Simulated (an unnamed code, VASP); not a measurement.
One calculation of AlBP2, two programs

```
CELL_PARAMETERS angstrom
3.49211 0.00000 0.00000
0.00000 3.49211 0.00000
0.00000 0.00000 5.21358
ATOMIC_POSITIONS crystal
B 0.00000 0.00000 0.00000
P 0.00000 0.50000 0.20914
P 0.50000 0.00000 0.79086
Al 0.50000 0.50000 0.50000
```

Alike in both runs: task single point; functional PBE-based screened hybrid with 15 % exact exchange with a share of 0.15 of exact exchange and HFSCREEN = 0.5; k mesh 4 × 4 × 2; no spin polarisation.

|  | VASP | unnamed code |
| --- | --- | --- |
| version | VASP 6.6.1 | unnamed code |
| potentials or method | VASP PAW PBE potentials, release 64 (B, P, Al) | plane waves |
| plane-wave cutoff (eV) | 420 | 420 |
| occupations | gaussian, width 0.01 eV | fixed |
| valence electrons in the cell | 16 | 16 |

```tsv
	VASP	unnamed code	unnamed code less VASP
gap on the k mesh at the Fermi level (eV)	0.97	0.97	+0.002
rms of the force components (eV/Å)	0.070	0.070	+0.0008
```

VASP's potentials were made for PBE, not for PBE-based screened hybrid with 15 % exact exchange. The unnamed code's warnings: stress exchange threshold loose, stress scf threshold loose.

The k mesh is coarse, so the values compare programs but aren't converged.

How long it took:

|  | VASP | unnamed code |
| --- | --- | --- |
| wall time | not given | 9.7 s |
| run on | 1 core | 4 threads |
| processor | Intel Xeon (Emerald Rapids) | Arm Neoverse N1 |
| launch command | `mpirun -np 1 vasp_std > vasp.out` | `dft run input.yaml --threads 4 --pin off --max-ram 3686MiB --backend cpu --events-out ev --progress --plain --runs-dir out` |

Each time is that of a single run on a shared host, so it is rough. A time includes anything else that the run computed. The unnamed code was a development build. These times show the scale of the cost.
